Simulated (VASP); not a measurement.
Write the native input for VASP 6.6.1 that does the following.

```yaml
Task: relaxation of cell and atoms
Functional: PBEsol
Potentials_or_basis: VASP PAW PBE potentials, release 64 (Sr_sv)
Cutoff: 500 eV
k_mesh: 12 × 12 × 12
Occupations: gaussian, width 0.1 eV
Spin: no spin polarisation
Dipole_correction: no
Further_INCAR_settings: ALGO = Normal; EDIFF = 1e-07; IBRION = 2; EDIFFG = -0.005; NSW = 100; ISIF = 3
```

The structure of Sr lies in POSCAR:

```
Sr
1.0
    0.0000000000      2.9579194551      2.9579194551
    2.9579194551      0.0000000000      2.9579194551
    2.9579194551      2.9579194551      0.0000000000
Sr
1
Direct
    0.0000000000      0.0000000000      0.0000000000
```

The input as run:

INCAR

```
PREC = Accurate
ENCUT = 500
EDIFF = 1E-7
ISMEAR = 0
SIGMA = 0.1
LREAL = False
LASPH = True
NELM = 120
ALGO = Normal
ISIF = 3
LWAVE = False
LCHARG = False
GGA = PS
IBRION = 2
NSW = 100
EDIFFG = -0.005
GGA_COMPAT = False
NELMIN = 4
```

KPOINTS

```
Automatic mesh
0
Gamma
  12 12 12
```

Potentials or basis: VASP PAW PBE potentials, release 64 (Sr_sv).

Run with:

```console
$ cat potpaw_PBE.64/Sr_sv/POTCAR > POTCAR
$ mpirun -np 1 vasp_std > vasp.out
```

Results of the run:

```yaml
Relaxed_volume: 51.84 Å³/atom
Relaxed_cell: a = 4.185 Å, b = 4.185 Å, c = 4.185 Å, α = 60.00°, β = 60.00°, γ = 60.00°
Space_group_after_relaxing_to_0.1_Å: Fm-3m (No. 225)
Energy_gained_by_relaxing: 0.0 meV/atom
Ionic_steps: 2
Pressure_after_relaxing: 0.0 GPa
Band_gap_on_the_k_mesh: zero (filled and empty bands overlap)
```

Caveat: the PAW data sets were made with another functional, which shifts forces and pressure a little.

Wall time 46 s on 1 thread of Intel Xeon 8259CL (shared host), peak memory 0.2 GiB.
